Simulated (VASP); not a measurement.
Pt, 16 atoms in the cell. The cell holds a slab with vacuum, 16 atoms: a = 5.556 Å, b = 5.556 Å, c = 23.804 Å, α = 90.00°, β = 90.00°, γ = 120.00°. 

```yaml
Program: VASP 6.6.1
Task: relaxation of the atoms
Functional: PBE
Dispersion: D3(BJ)
Potentials_or_basis: VASP PAW PBE potentials, release 64 (Pt)
Cutoff: 520 eV
k_mesh: 6 × 6 × 1
Occupations: gaussian, width 0.1 eV
Spin: no spin polarisation
Dipole_correction: yes
Atoms_held_fixed_from_0: "[0, 1, 2, 3, 4, 5, 6, 7]"
Further_INCAR_settings: LREAL = Auto; ALGO = Normal; EDIFF = 1e-07; IBRION = 2; EDIFFG = -0.03; NSW = 90
```

Potentials or basis: VASP PAW PBE potentials, release 64 (Pt).

Run with:

```console
$ cat potpaw_PBE.64/Pt/POTCAR > POTCAR
$ mpirun -np 1 vasp_std > vasp.out
```

Hardware: 1 × NVIDIA H100 80GB with 1 thread of Intel Xeon 8481C, on a shared host.

Task: Estimate the wall time of this run.

Result: Run time: 3.7 min on 1 × NVIDIA H100 80GB with 1 thread of Intel Xeon 8481C (shared host), peak memory 1.6 GiB. Counts: scf iterations 61, k points 7, ion steps 3.
